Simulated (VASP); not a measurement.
Zn:

```
Zn
1.0
     2.26817   -1.30849    0.00000
     2.26817    1.30849    0.00000
    -1.59172    0.00000    7.30041
Zn
3
Direct
  0.77802 0.77802 0.33450
  0.22198 0.22198 0.66550
  0.00000 0.00000 0.00000
```

Base run:

```yaml
Program: VASP 6.6.1
Functional: r2SCAN
Potentials_or_basis: VASP PAW PBE potentials, release 64 (Zn)
Cutoff: 520 eV
k_mesh: 12 × 12 × 4
Occupations: fermi-dirac, width 0.05 eV
Spin: no spin polarisation
```

Its results: band gap on the k mesh zero (bands 18 and 19 overlap by 4.47 eV); pressure 0.3 GPa; largest force 0.016 eV/Å.

Question: The run is repeated on the same cell with these changes: functional from r2SCAN to PBE; further incar settings from ALGO = Normal; EDIFF = 1e-06; NBANDS = 25 to ALGO = Fast; EDIFF = 1e-06; NBANDS = 25. What comes out?

Answer: Band gap on the k mesh zero (bands 18 and 19 overlap by 4.34 eV); pressure 4.4 GPa; largest force 0.017 eV/Å.

Caveats: the stress differs along the axes, from -2 to 4 GPa (at least some runs); the PAW data sets were made with another functional, which shifts forces and pressure a little (at least some runs); the cell stands under pressure (at least some runs).

Wall-clock times with 3 atoms in the input: PBE single point, 66 s on one MPI rank of AMD EPYC 9R45 (Zen 5); r2SCAN single point, 3.8 min on one MPI rank of Intel Xeon 6975P-C (Granite Rapids). Launch command: `mpirun -np 1 vasp_std > vasp.out`. The times give a sense of scale, and aren't a controlled comparison. The hosts were shared with other jobs.
